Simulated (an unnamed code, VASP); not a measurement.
# Two plane-wave programs on Rh

```
Rh
1.0
     0.00000    1.99213    1.84411
     1.99213    0.00000    1.84411
     1.99213    1.99213    0.00000
Rh
1
Direct
  0.00000 0.00000 0.00000
```

Alike in both runs: task single point; functional LDA; k mesh 22 × 22 × 22; occupations gaussian, width 0.15 eV; no spin polarisation.

|  | VASP | unnamed code |
| --- | --- | --- |
| version | VASP 6.6.1 | unnamed code |
| potentials or method | VASP PAW LDA potentials, release 64 (Rh_pv) | scalar-relativistic, plane waves, PAW |
| plane-wave cutoff (eV) | 520 | 420 |
| valence electrons in the cell | 15 | 17 |

```csv
,VASP,unnamed code,unnamed code less VASP
gap on the k mesh at the Fermi level (eV),none,none,-
pressure (GPa),-23.4,-24.0,-0.56
"traceless stress, the component that is largest in VASP (GPa)",9.60,9.63,+0.026
```

The unnamed code warns that its potentials were made for another functional, while VASP's fit it. LDA's correlation is that of Perdew and Zunger in VASP and of Perdew and Wang (1992) in the unnamed code. A gap of «none» marks a metal or a gap that the smearing closes. VASP's potentials hold 15 valence electrons a cell and the unnamed code's 17, so a difference there can come from the potentials and not from the codes.

How long it took:

|  | VASP | unnamed code |
| --- | --- | --- |
| wall time | not given | 24 s |
| run on | 1 core | 1 thread |
| processor | AMD EPYC 9R45 (Zen 5) | Arm Neoverse N1 |
| launch command | `mpirun -np 1 vasp_std > vasp.out` | `dft run input.yaml --threads 1 --pin off --max-ram 2048MiB --backend cpu --events-out ev --progress --plain --runs-dir out` |

Each run was timed once on a shared host, so it is rough. A time includes anything else that the run computed. The unnamed code was a development build. These times show the scale of the cost.
